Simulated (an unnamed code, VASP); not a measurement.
# Ge: VASP beside the unnamed code

File INCAR:

```
SYSTEM = Ge
PREC = Accurate
ENCUT = 600
EDIFF = 1E-7
ISMEAR = 0
SIGMA = 0.1
LREAL = .False.
LASPH = .True.
NELM = 100
ALGO = Fast
ISIF = 3
LWAVE = .False.
LCHARG = .False.
GGA = PE
IBRION = 2
NSW = 100
EDIFFG = -0.01
```

The input KPOINTS:

```
regular mesh
0
Gamma
  6 6 14
  0 0 0
```

File POSCAR:

```
Ge
1.0
    6.7419677758      0.0000000000      0.0000000000
    0.0000000000      6.7419677758      0.0000000000
    0.0000000000      0.0000000000      2.7674113313
Ge
6
Direct
    0.5000000000      0.5000000000      0.0000000000
    0.0000000000      0.0000000000      0.0000000000
    0.8664394518      0.6335605482      0.0000000000
    0.1335605482      0.3664394518      0.0000000000
    0.6335605482      0.1335605482      0.0000000000
    0.3664394518      0.8664394518      0.0000000000
```

Input for the unnamed code:

```yaml
crystal:
  lattice:
    - [6.7419677758, 0.0, 0.0]
    - [0.0, 6.7419677758, 0.0]
    - [0.0, 0.0, 2.7674113313]
  atoms:
    - { symbol: Ge, position: [0.5, 0.5, 0.0] }
    - { symbol: Ge, position: [0.0, 0.0, 0.0] }
    - { symbol: Ge, position: [0.8664394518, 0.6335605482, 0.0] }
    - { symbol: Ge, position: [0.1335605482, 0.3664394518, 0.0] }
    - { symbol: Ge, position: [0.6335605482, 0.1335605482, 0.0] }
    - { symbol: Ge, position: [0.3664394518, 0.8664394518, 0.0] }
basis:
  ecutwfc: 420
kpoints:
  mp_grid: { grid: [6, 6, 14] }
hamiltonian:
  xc: pbe
scf:
  occupations: { method: gaussian, width: 0.1 }
output:
  forces: true
  stress: true
  eigenvalues: true
  write_density: true
  write_potential: true
  elf: true
  volumetric_format: npy
relax:
  adjacent_minimum: "off"
  f_tol: 0.01
  max_steps: 80
  cell: { stress_tol: 0.05 }
```

Alike in both runs: task relaxation of cell and atoms; functional PBE; k mesh 6 × 6 × 14; occupations gaussian, width 0.1 eV; no spin polarisation.

|  | VASP | unnamed code |
| --- | --- | --- |
| version | VASP 6.6.1 | unnamed code |
| potentials or method | VASP PAW PBE potentials, release 64 (Ge_d) | scalar-relativistic, plane waves, PAW |
| plane-wave cutoff (eV) | 600 | 420 |
| valence electrons in the cell | 84 | 84 |

|  | VASP | unnamed code | unnamed code less VASP |
| --- | --- | --- | --- |
| gap on the k mesh at the Fermi level, each at its own relaxed structure (eV) | none | none | - |
| relaxed volume (Å³/atom) | 20.99 | 20.99 | +0.001 |
| relaxed length of the cell vector where the two differ most in proportion (Å) | 2.707 | 2.707 | -0.0003 |

A gap of «none» marks a metal or a gap that the smearing closes.

Run times:

|  | VASP | unnamed code |
| --- | --- | --- |
| wall time | not given | 201 s |
| run on | 1 core | 1 thread |
| processor | virtual AMD Turin | Arm Neoverse V1 |
| launch command | `mpirun -np 1 vasp_std > vasp.out` | `dft run input.yaml --threads 1 --pin off --max-ram 2048MiB --backend cpu --events-out ev --progress --plain --runs-dir out` |

Each time is that of a single run on a host shared with other jobs, which can slow it. The unnamed code's time covers its whole relaxation, of 5 steps. The unnamed code was a development build.
